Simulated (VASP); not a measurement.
Here is a VASP 6.6.1 calculation.

Contents of INCAR:

```
SYSTEM = Bi
PREC     = Accurate       ! precision mode
ENCUT    = 520            ! plane-wave cutoff, eV
EDIFF    = 1E-6           ! SCF threshold, eV
ISMEAR   = -1             ! smearing method
SIGMA    = 0.1            ! smearing width, eV
LREAL    = .False.        ! projectors in reciprocal space
LASPH    = .True.         ! aspherical terms in the spheres
NELM     = 60             ! most SCF steps
ALGO     = Normal         ! electronic algorithm
ISIF     = 2              ! what is computed and relaxed
LWAVE    = .False.        ! write WAVECAR
LCHARG   = .False.        ! write CHGCAR
GGA      = B5             ! functional
ALDAX    = 1.0          
AGGAX    = 1.0          
AGGAC    = 1.0          
ALDAC    = 0.0          
NBANDS   = 22             ! bands
```

File KPOINTS:

```
Automatic mesh
0
Gamma
  11 11 6
  0 0 0
```

File POSCAR:

```
Bi
1.0
    3.7665932735      0.0000000000      0.0000000000
   -1.8832966368      3.2619654605      0.0000000000
    0.0000000000      0.0000000000      6.2514312478
Bi
2
Direct
    0.3333333333      0.6666666667      0.2500000000
    0.6666666667      0.3333333333      0.7500000000
```

Potentials or basis: VASP PAW PBE potentials, release 64 (Bi_d).

Run with:

```bash
$ cat potpaw_PBE.64/Bi_d/POTCAR > POTCAR
$ mpirun -np 1 vasp_std > vasp.out
```

**Question.** Predict the pressure.

**Answer.** -3.6 GPa.

**Question.** What does it give for the band gap on the k mesh?

**Answer.** Zero (bands 15 and 16 overlap by 4.83 eV).

Stress tensor (GPa, compression positive):
```
-3.80  0.00  0.00
 0.00 -3.80  0.00
 0.00  0.00 -3.07
```

Caveat: the cell stands under tension; the PAW data sets were made with another functional, which shifts forces and pressure a little; spin-orbit coupling is left out, which moves the levels of the heavy elements.

The BLYP single point behind this (2 atoms in its input) took 37 s of wall time on one MPI rank of Intel Xeon 6975P-C (Granite Rapids). The host was shared with other jobs.
